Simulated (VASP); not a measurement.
# Ge (Fm-3m) in VASP: further runs

The runs below take Ge through electric field gradients, with PBE.

Everything below comes from runs of VASP 6.6.1. Logs are shortened: lines on timing, memory, paths and dates and some standing lists are left out, and cuts for length are marked.

### 1 The cell of the first run

Symmetry: Fm-3m, No. 225, cubic system. Conventional cell: a = 4.279 Å, b = 4.279 Å, c = 4.279 Å, α = 90.00°, β = 90.00°, γ = 90.00°. Ge (site symmetry m-3m) has 12 Ge at 3.03 Å within 4.0 Å.

### 2 Electric field gradients, PBE

The input, INCAR:

```
SYSTEM = Ge
ALGO = Normal
EDIFF = 1E-8
ENCUT = 520
GGA = PE
ISIF = 2
ISMEAR = -1
LASPH = .True.
LCHARG = .False.
LEFG = .True.
LREAL = .False.
LWAVE = .False.
NBANDS = 13
NELM = 80
PREC = Accurate
SIGMA = 0.08
```

The input, KPOINTS:

```
k-points
0
Gamma
  16 16 16
  0 0 0
```

The input, POSCAR:

```
Ge
1.0
    0.0000000000      2.1393227805      2.1393227805
    2.1393227805      0.0000000000      2.1393227805
    2.1393227805      2.1393227805      0.0000000000
Ge
1
Direct
    0.0000000000      0.0000000000      0.0000000000
```

Potentials or basis: VASP PAW PBE potentials, release 64 (Ge_d).

The run is started by

```console
$ cat potpaw_PBE.64/Ge_d/POTCAR > POTCAR
$ mpirun -np 1 vasp_std > vasp.out
```

OUTCAR:

```text
SYSTEM = Ge
   EDIFF = 1E-8
   ENCUT = 520
   GGA = PE
   ISIF = 2
   ISMEAR = -1
   LASPH = .True.
   LREAL = .False.
   NELM = 80
   PREC = Accurate

 ion  position               nearest neighbor table
   1  0.000  0.000  0.000-

  LATTYP: Found a face centered cubic cell.
 ALAT       =     4.2786455610

  Lattice vectors:

 A1 = (   0.0000000000,   2.1393227805,   2.1393227805)
 A2 = (   2.1393227805,   0.0000000000,   2.1393227805)
 A3 = (   2.1393227805,   2.1393227805,   0.0000000000)

Analysis of symmetry for initial positions (statically):
=====================================================================
 Subroutine PRICEL returns:
 Original cell was already a primitive cell.

 Routine SETGRP: Setting up the symmetry group for a
 face centered cubic supercell.

 Subroutine GETGRP returns: Found 48 space group operations
 (whereof 48 operations were pure point group operations)
 out of a pool of 48 trial point group operations.

The static configuration has the point symmetry O_h .

Analysis of symmetry for dynamics (positions and initial velocities):
=====================================================================
 Subroutine PRICEL returns:
 Original cell was already a primitive cell.

 Routine SETGRP: Setting up the symmetry group for a
 face centered cubic supercell.

 Subroutine GETGRP returns: Found 48 space group operations
 (whereof 48 operations were pure point group operations)
 out of a pool of 48 trial point group operations.

The dynamic configuration has the point symmetry O_h .

 Subroutine INISYM returns: Found 48 space group operations
 (whereof 48 operations are pure point group operations),
 and found     1 'primitive' translations

----------------------------------------------------------------------------------------

                                     Primitive cell

  volume of cell :      19.5821

  direct lattice vectors                    reciprocal lattice vectors
     0.000000000  2.139322781  2.139322781    -0.233718822  0.233718822  0.233718822
     2.139322781  0.000000000  2.139322781     0.233718822 -0.233718822  0.233718822
     2.139322781  2.139322781  0.000000000     0.233718822  0.233718822 -0.233718822

  length of vectors
     3.025459290  3.025459290  3.025459290     0.404812874  0.404812874  0.404812874

  position of ions in fractional coordinates (direct lattice)
     0.000000000  0.000000000  0.000000000

  ion indices of the primitive-cell ions
   primitive index   ion index
                 1           1

----------------------------------------------------------------------------------------

 KPOINTS: k-points

Automatic generation of k-mesh.
 Grid dimensions read from file:
 generate k-points for:   16   16   16

 Generating k-lattice:

  Cartesian coordinates                     Fractional coordinates (reciprocal lattice)
    -0.014607426  0.014607426  0.014607426     0.062500000  0.000000000  0.000000000
     0.014607426 -0.014607426  0.014607426     0.000000000  0.062500000  0.000000000
     0.014607426  0.014607426 -0.014607426     0.000000000  0.000000000  0.062500000

  Length of vectors
     0.025300805  0.025300805  0.025300805

  Shift w.r.t. Gamma in fractional coordinates (k-lattice)
     0.000000000  0.000000000  0.000000000

 Subroutine IBZKPT returns following result:
 ===========================================

 Found    145 irreducible k-points:

 Following reciprocal coordinates:
            Coordinates               Weight
  0.000000  0.000000  0.000000      1.000000
  0.062500  0.000000  0.000000      8.000000
  0.125000  0.000000  0.000000      8.000000
  0.187500  0.000000  0.000000      8.000000
  0.250000  0.000000  0.000000      8.000000
  0.312500  0.000000  0.000000      8.000000
[... 16 lines left out ...]
 -0.125000  0.062500  0.000000     24.000000
 -0.062500  0.062500  0.000000     12.000000
 [... further k-points ...]
   k-points           NKPTS =    145   k-points in BZ     NKDIM =    145   number of bands    NBANDS=     13
   number of dos      NEDOS =    301   number of ions     NIONS =      1
   total plane-waves  NPLWV =  13824
   dimension x,y,z NGX =    24 NGY =   24 NGZ =   24
   dimension x,y,z NGXF=    48 NGYF=   48 NGZF=   48
   ions per type =               1
   NGX,Y,Z   is equivalent  to a cutoff of  13.19, 13.19, 13.19 a.u.
   NGXF,Y,Z  is equivalent  to a cutoff of  26.38, 26.38, 26.38 a.u.
 SYSTEM =  Ge
   PREC   = accura    normal or accurate (medium, high low for compatibility)
   ISTART =      0    job   : 0-new  1-cont  2-samecut
   ICHARG =      2    charge: 1-file 2-atom 10-const
   ISPIN  =      1    spin polarized calculation?
   LNONCOLLINEAR =      F non collinear calculations
   LSORBIT =      F    spin-orbit coupling
   LASPH  =      T    aspherical Exc in radial PAW
   ENCUT  =  520.0 eV  38.22 Ry    6.18 a.u.   5.63  5.63  5.63*2*pi/ulx,y,z
   NELM   =     80;   NELMIN=  2; NELMDL= -5     # of ELM steps
   EDIFF  = 0.1E-07   stopping-criterion for ELM
   LREAL  =      F    real-space projection
   EDIFFG = 0.1E-06   stopping-criterion for IOM
   NSW    =      0    number of steps for IOM
   IBRION =     -1    ionic relax: 0-MD 1-quasi-New 2-CG
   NFREE  =      0    steps in history (QN), initial steepest desc. (CG)
   ISIF   =      2    stress and relaxation
   ISYM   =      2    0-nonsym 1-usesym 2-fastsym
   POTIM  = 0.5000    time-step for ionic-motion
   TEBEG  =    0.0;   TEEND  =   0.0 temperature during run
   PSTRESS=    0.0 pullay stress
   NELECT =      14.0000    total number of electrons
   NUPDOWN=      -1.0000    fix difference up-down
   EMIN   =  10.00;   EMAX   =-10.00  energy-range for DOS
   EFERMI =   0.00;   METHOD = LEGACY
   ISMEAR =    -1;   SIGMA  =   0.08  broadening in eV -4-tet -1-fermi 0-gaus
   EFERMI_NEDOS =   21; number of points for ismear=-14 and -15
   IALGO  =     38    algorithm
   IMIX   =      4    mixing-type and parameters
     AMIX     =   0.40;   BMIX     =  1.00
     AMIX_MAG =   1.60;   BMIX_MAG =  1.00
  volume/ion in A,a.u.               =      19.58       132.15
  Fermi-wavevector in a.u.,A,eV,Ry     =   1.463854  2.766284 29.155510  2.142870
  Thomas-Fermi vector in A             =   2.579900
   LORBIT       =      0    0 simple, 1 ext, 2 COOP (PROOUT), +10 PAW based schemes
   GGA     = PE    functional components
   LHFCALC =     F    Hartree Fock is set to
   AEXX    =    0.0000 exact exchange contribution
   IVDW    =     0    specifies the selected vdW correction
   LEPSILON=     F    determine dielectric tensor
   LRPA    =     F    only Hartree local field effects (RPA)
 non-spin polarized calculation
  energy-cutoff  :      520.00
  volume of cell :       19.58
 maximum number of plane-waves:       544
   NGX = 11   NGY = 11   NGZ = 11

 number of electron      14.0000013 magnetization

 Free energy of the ion-electron system (eV)
  ---------------------------------------------------
  ext. energy  EPLUGINS =         0.00000000
  ---------------------------------------------------
  free energy    TOTEN  =        -4.19266532 eV

  energy without entropy =       -4.18188565  energy(sigma->0) =       -4.18727548

 E-fermi :   6.4932     XC(G=0): -11.1117

 val. band max:        6.4914639175   @ k =  -0.2500   0.2500   0.0000
 cond. band min:       6.5081295259   @ k =  -0.4375   0.3125   0.0625
 fundamental gap:      0.0166656084
 Fermi energy:         6.4931863958

 k-point     1 :       0.0000    0.0000    0.0000
  band No.  band energies     occupation
      1     -18.3114      2.00000
      2     -18.3114      2.00000
      3     -18.3114      2.00000
      4     -18.2676      2.00000
      5     -18.2676      2.00000
      6      -6.4622      2.00000
      7      15.0437      0.00000
      8      15.0437      0.00000
      9      15.0437      0.00000
     10      20.2385      0.00000
     11      20.2385      0.00000
     12      20.2385      0.00000
     13      21.3350      0.00000

 k-point     2 :       0.0625    0.0000    0.0000
  band No.  band energies     occupation
      1     -18.3113      2.00000
      2     -18.3095      2.00000
      3     -18.3095      2.00000
      4     -18.2677      2.00000
      5     -18.2677      2.00000
      6      -6.3676      2.00000
      7      14.0951      0.00000
      8      14.9001      0.00000
      9      14.9001      0.00000
     10      19.5598      0.00000
     11      20.4953      0.00000
[... 339 lines left out ...]
 k-point    24 :      -0.0625    0.0625    0.0000
  band No.  band energies     occupation
      1     -18.3120      2.00000
      2     -18.3073      2.00000
      3     -18.3052      2.00000
      4     -18.2696      2.00000
      5     -18.2658      2.00000
      6      -6.2100      2.00000
      7      13.2848      0.00000
      8      13.8300      0.00000
      9      15.0767      0.00000
     10      19.2625      0.00000
     11      20.4695      0.00000
     12      21.1805      0.00000
     13      23.4316      0.00000

 [... further k-points ...]

------------------------ aborting loop because EDIFF is reached ----------------------------------------

  FORCE on cell =-STRESS in cart. coord.  units (eV):
  Direction    XX          YY          ZZ          XY          YZ          ZX
  --------------------------------------------------------------------------------------
  -------------------------------------------------------------------------------------
  Total       -0.0023095     -0.0023095     -0.0023095      0.0000000     -0.0000000      0.0000000
  in kB       -0.1889602     -0.1889602     -0.1889602      0.0000000     -0.0000000      0.0000000
  external PRESSURE =      -0.1889602 kB  Pullay stress =       0.0000000 kB

 VOLUME and BASIS-vectors are now :
 -----------------------------------------------------------------------------
  energy-cutoff  :      520.00
  volume of cell :       19.58
      direct lattice vectors                 reciprocal lattice vectors
     0.000000000  2.139322781  2.139322781    -0.233718822  0.233718822  0.233718822
     2.139322781  0.000000000  2.139322781     0.233718822 -0.233718822  0.233718822
     2.139322781  2.139322781  0.000000000     0.233718822  0.233718822 -0.233718822

 POSITION                                       TOTAL-FORCE (eV/Angst)
 -----------------------------------------------------------------------------------
      0.00000      0.00000      0.00000        -0.000000     -0.000000     -0.000000
 -----------------------------------------------------------------------------------
    total drift:                                0.000000      0.000000      0.000000

  FREE ENERGIE OF THE ION-ELECTRON SYSTEM (eV)
  ---------------------------------------------------
  free  energy   TOTEN  =        -4.1926653163 eV

  energy  without entropy=       -4.1818856523  energy(sigma->0) =       -4.18727548

 Electric field gradients (V/A^2)
---------------------------------------------------------------------
 ion       V_xx      V_yy      V_zz      V_xy      V_xz      V_yz
---------------------------------------------------------------------
   1      -0.000     0.000    -0.000    -0.003    -0.003    -0.003
---------------------------------------------------------------------

 Electric field gradients after diagonalization (V/A^2)
 (convention: |V_zz| > |V_xx| > |V_yy|)
----------------------------------------------------------------------
 ion       V_xx      V_yy      V_zz     asymmetry (V_yy - V_xx)/ V_zz
----------------------------------------------------------------------
   1       0.003     0.003    -0.006       0.000
----------------------------------------------------------------------

           NMR quadrupolar parameters

 Cq : quadrupolar parameter    Cq=e*Q*V_zz/h
 eta: asymmetry parameters     (V_yy - V_xx)/ V_zz
 Q  : nuclear electric quadrupole moment in mb (millibarn)
----------------------------------------------------------------------
 ion       Cq(MHz)       eta       Q (mb)
----------------------------------------------------------------------
   1      -0.000       0.000       1.000
----------------------------------------------------------------------
```

Run time: 13 s. Hardware: 1 thread of Intel Xeon 6975P-C (Granite Rapids), shared host; peak memory 0.16 GiB.

What came out:

```yaml
Free_energy: -4.1927 eV
Pressure: 0.0 GPa
Band_gap_on_the_k_mesh: zero (band 7 reaches 15.04 eV, above the bottom of band 8 at 4.14 eV)
```

Caveat: without QUAD_EFG the Cq values of the log hold for a quadrupole moment of 1 mb, not for the nuclei.

(Part 1 of 2 ends here.)
